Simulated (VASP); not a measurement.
Wanted: the native input for a VASP 6.6.1 run.

```yaml
Task: single point
Functional: LDA
Potentials_or_basis: VASP PAW LDA potentials, release 64 (Ru_pv)
Cutoff: 500 eV
k_mesh: 17 × 17 × 17
Occupations: fermi-dirac, width 0.1 eV
Spin: no spin polarisation
Dipole_correction: no
Further_INCAR_settings: ALGO = Normal; EDIFF = 1e-06; NBANDS = 13
```

The structure of Ru lies in POSCAR:

```
Ru
1.0
    2.2389796063      0.0000000000      0.0000000000
    0.0000000000      2.2389796063      0.0000000000
    0.0000000000      0.0000000000      2.2389796063
Ru
1
Direct
    0.0000000000      0.0000000000      0.0000000000
```

This isn't the form of Ru at room conditions, which is hcp.

The input as run:

INCAR

```
ALGO = Normal
EDIFF = 1E-6
ENCUT = 500
GGA_COMPAT = False
ISIF = 2
ISMEAR = -1
LASPH = True
LCHARG = True
LELF = True
LREAL = False
LVHAR = True
LWAVE = False
NBANDS = 13
NELM = 120
PREC = Accurate
SIGMA = 0.1
```

KPOINTS

```
k-points
0
Gamma
  17 17 17
```

Potentials or basis: VASP PAW LDA potentials, release 64 (Ru_pv).

The run is started by

```console
$ cat potpaw_LDA.64/Ru_pv/POTCAR > POTCAR
$ mpirun -np 1 vasp_std > vasp.out
```

Results of the run:

```json
{
  "Pressure": "149.8 GPa",
  "Band gap on the k mesh": "zero (bands 7 and 8 overlap by 7.90 eV)"
}
```

Caveat: the cell stands under pressure.

It took 8.2 s on 1 thread of Intel Xeon 8481C, on a shared host, peak memory 0.13 GiB.
